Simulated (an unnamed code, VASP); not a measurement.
**MoS2 in VASP and in the unnamed code**

```xyz
6
Lattice="3.0663 0.0000 0.0000 -1.5332 2.6555 0.0000 0.0000 0.0000 13.1953" Properties=species:S:1:pos:R:3 pbc="T T T"
Mo    0.0000    1.7703    3.2988
Mo    1.5332    0.8852    9.8965
S     0.0000    1.7703    8.2602
S     1.5332    0.8852    1.6625
S     0.0000    1.7703   11.5328
S     1.5332    0.8852    4.9351
```

Alike in both runs: task single point; functional PBEsol; k mesh 12 × 12 × 4; no spin polarisation.

```csv
,VASP,unnamed code
version,VASP 6.6.1,unnamed code
potentials or method,"VASP PAW PBE potentials, release 64 (Mo_sv, S)","scalar-relativistic, plane waves, PAW"
plane-wave cutoff (eV),520,420
occupations,"methfessel-paxton of order 1, width 0.173 eV","cold, width 0.2 eV"
valence electrons in the cell,52,52
```

The unnamed code gave:

| Quantity | Value |
| --- | --- |
| pressure (GPa) | -0.6 |
| traceless stress, the component that is largest in VASP (GPa) | -8.71 |
| rms of the force components (eV/Å) | 0.430 |

Problem. What did VASP give for the same quantities?

Solution. Pressure (GPa): -0.6; traceless stress, the component that is largest in VASP (GPa): -8.75; rms of the force components (eV/Å): 0.428.

VASP's potentials were made for PBE, not for PBEsol. Atom by atom the forces differ by 0.001 eV/Å (rms over components).

How long it took:

|  | VASP | unnamed code |
| --- | --- | --- |
| wall time | not given | 4.2 s |
| run on | 1 core | 2 threads |
| processor | Intel Xeon 6975P-C (Granite Rapids) | AMD EPYC 7R43 (Zen 3) |
| launch command | `mpirun -np 1 vasp_std > vasp.out` | `dft run input.yaml --threads 2 --pin off --max-ram 4096MiB --backend cpu --events-out ev --progress --plain --runs-dir out` |

Each run was timed once on a shared host, so it is rough. A run may also have computed things that aren't shown. The unnamed code was a development build.
